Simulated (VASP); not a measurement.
Zn: single point with PBE

Zn:

```
Zn
1.0
     0.00000    1.99584    1.99584
     1.99584    0.00000    1.99584
     1.99584    1.99584    0.00000
Zn
1
Direct
  0.00000 0.00000 0.00000
```

This cell differs from its parent crystal: volume scaled by 1.05.

* Program: VASP 6.6.1
* Task: single point
* Functional: PBE
* Potentials or basis: VASP PAW PBE potentials, release 64 (Zn)
* Cutoff: 520 eV
* k mesh: 15 × 15 × 15
* Occupations: fermi-dirac, width 0.05 eV
* Spin: no spin polarisation
* Dipole correction: no
* Further INCAR settings: ALGO = Normal; EDIFF = 1e-06; NBANDS = 12

- Pressure: -2.7 GPa
- Band gap on the k mesh: zero (band 6 reaches 4.50 eV, above the bottom of band 7 at 1.47 eV)

Levels at points of the mesh, in eV from the Fermi level:
```tsv
k point	band 4	band 5	band 6	band 7	band 8	band 9
(0.00, 0.00, 0.00)	-7.45	-7.10	-7.10	17.68	17.68	17.68
```

Run time: 9.8 s on 1 thread of Intel Xeon 6975P-C (shared host), peak memory 0.15 GiB.
